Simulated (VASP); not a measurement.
## ZrC: single point with r2SCAN

The system is ZrC.

```
Zr C
1.0
     0.00000    2.35587    2.35587
     2.35587    0.00000    2.35587
     2.35587    2.35587    0.00000
Zr C
1 1
Direct
  0.50000 0.50000 0.50000
  0.00000 0.00000 0.00000
```

```
Program                : VASP 6.6.1
Task                   : single point
Functional             : r2SCAN
Potentials or basis    : VASP PAW PBE potentials, release 64 (Zr_sv, C)
Cutoff                 : 520 eV
k mesh                 : 16 × 16 × 16
Occupations            : gaussian, width 0.1 eV
Spin                   : no spin polarisation
Dipole correction      : no
Further INCAR settings : ALGO = Normal; EDIFF = 1e-06; NBANDS = 15
```

- Pressure: 0.2 GPa
- Band gap on the k mesh: zero (bands 8 and 9 overlap by 1.32 eV)

Levels at points of the mesh, in eV from the Fermi level:
| k point | band 4 | band 5 | band 6 | band 7 | band 8 | band 9 | band 10 | band 11 | band 12 | band 13 |
| --- | --- | --- | --- | --- | --- | --- | --- | --- | --- | --- |
| (0.00, 0.00, 0.00) | -26.86 | -12.02 | 0.92 | 0.92 | 0.92 | 1.31 | 1.31 | 1.31 | 2.94 | 2.94 |
| (0.50, 0.00, 0.00) | -26.94 | -8.95 | -5.45 | -3.09 | -3.09 | 4.77 | 4.77 | 5.66 | 6.94 | 10.57 |
| (0.50, 0.50, 0.00) | -27.15 | -10.88 | -2.22 | -1.61 | -0.01 | -0.01 | 4.58 | 5.93 | 5.93 | 8.22 |

It took 2.3 min on 1 thread of Intel Xeon 8481C, on a shared host, peak memory 0.21 GiB.

Caveat: the PAW data sets were made with another functional, which shifts forces and pressure a little.
